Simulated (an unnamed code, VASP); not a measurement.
## Re: VASP beside the unnamed code

Contents of INCAR:

```
PREC = Accurate
ENCUT = 520
EDIFF = 1E-6
ISMEAR = 0
SIGMA = 0.15
LREAL = F
LASPH = T
NELM = 60
ALGO = Fast
ISIF = 2
LWAVE = F
LCHARG = F
GGA = PE
NBANDS = 14
```

File KPOINTS:

```
Automatic mesh
0
Gamma
  18 18 10
```

Contents of POSCAR:

```
Re
1.0
    2.7286000000      0.0000000000      0.0000000000
   -1.3643000000      2.3630369168      0.0000000000
    0.0000000000      0.0000000000      5.0223000000
Re
2
Direct
    0.3333333333      0.6666666667      0.2500000000
    0.6666666667      0.3333333333      0.7500000000
```

Input for the unnamed code:

```yaml
crystal:
  lattice:
    - [2.7286, 0.0, 0.0]
    - [-1.3643, 2.3630369168, 0.0]
    - [0.0, 0.0, 5.0223]
  atoms:
    - { symbol: Re, position: [0.3333333333, 0.6666666667, 0.25] }
    - { symbol: Re, position: [0.6666666667, 0.3333333333, 0.75] }
basis:
  ecutwfc: 420
kpoints:
  mp_grid: { grid: [18, 18, 10] }
hamiltonian:
  xc: pbe
  pseudopotentials: { kind: paw }
scf:
  occupations: { method: gaussian, width: 0.15 }
output:
  forces: true
  stress: true
  eigenvalues: true
```

Alike in both runs: task single point; functional PBE; k mesh 18 × 18 × 10; occupations gaussian, width 0.15 eV; no spin polarisation.

|  | VASP | unnamed code |
| --- | --- | --- |
| version | VASP 6.6.1 | unnamed code |
| potentials or method | VASP PAW PBE potentials, release 64 (Re) | scalar-relativistic, plane waves, PAW |
| plane-wave cutoff (eV) | 520 | 420 |
| valence electrons in the cell | 14 | 30 |

The unnamed code gave:

| Property | Result |
| --- | --- |
| gap on the k mesh at the Fermi level (eV) | none |
| pressure (GPa) | -18.5 |
| traceless stress, the component that is largest in VASP (GPa) | -29.12 |

Q: What did VASP give for the same quantities?

A: gap on the k mesh at the Fermi level (eV): none; pressure (GPa): -19.3; traceless stress, the component that is largest in VASP (GPa): -28.77.

A gap of «none» marks a metal or a gap that the smearing closes. VASP's potentials hold 14 valence electrons a cell and the unnamed code's 30, so a difference there can come from the potentials and not from the codes.

Neither program's run includes spin-orbit coupling.

Time and hardware:

|  | VASP | unnamed code |
| --- | --- | --- |
| wall time | not given | 9.9 s |
| run on | 1 core | 1 thread |
| processor | Intel Xeon Platinum 8259CL (Skylake/Cascade Lake) | Arm Neoverse N1 |
| launch command | `mpirun -np 1 vasp_std > vasp.out` | `dft run input.yaml --threads 1 --pin off --max-ram 2048MiB --backend cpu --events-out ev --progress --plain --runs-dir out` |

Each run was timed once on a shared host, so it is rough. A time includes anything else that the run computed. The unnamed code was a development build. These times show the scale of the cost.
